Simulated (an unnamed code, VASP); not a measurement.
One calculation of Sr, two programs

```xyz
2
Lattice="4.1904 0.0000 0.0000 -2.0952 3.6290 0.0000 0.0000 0.0000 6.8236" Properties=species:S:1:pos:R:3 pbc="T T T"
Sr    0.0000    2.4193    1.7059
Sr    2.0952    1.2097    5.1177
```

Alike in both runs: task relaxation of cell and atoms; functional PBEsol; k mesh 12 × 12 × 6; occupations gaussian, width 0.1 eV; no spin polarisation.

|  | VASP | unnamed code |
| --- | --- | --- |
| version | VASP 6.6.1 | unnamed code |
| potentials or method | VASP PAW PBE potentials, release 64 (Sr_sv) | scalar-relativistic, plane waves, PAW |
| plane-wave cutoff (eV) | 600 | 420 |
| valence electrons in the cell | 20 | 20 |

The unnamed code gave:

* gap on the k mesh at the Fermi level, each at its own relaxed structure (eV): none
* relaxed volume (Å³/atom): 52.39
* relaxed length of the cell vector where the two differ most in proportion (Å): 6.874

Which values does VASP return?

gap on the k mesh at the Fermi level, each at its own relaxed structure (eV): none; relaxed volume (Å³/atom): 52.41; relaxed length of the cell vector where the two differ most in proportion (Å): 6.869.

VASP's potentials were made for PBE, not for PBEsol. A gap of «none» marks a metal or a gap that the smearing closes.

Run times:

|  | VASP | unnamed code |
| --- | --- | --- |
| wall time | not given | 16 s |
| run on | 1 core | 1 thread |
| processor | virtual AMD Turin | Intel Xeon Platinum 8488C (Sapphire Rapids) |
| launch command | `mpirun -np 1 vasp_std > vasp.out` | `dft run input.yaml --threads 1 --pin off --max-ram 2560MiB --backend cpu --events-out ev --progress --plain --runs-dir out` |

Each time is that of a single run on a shared host, so it is rough. The unnamed code's time covers its whole relaxation, of 4 steps. The unnamed code was a development build. These times show the scale of the cost.
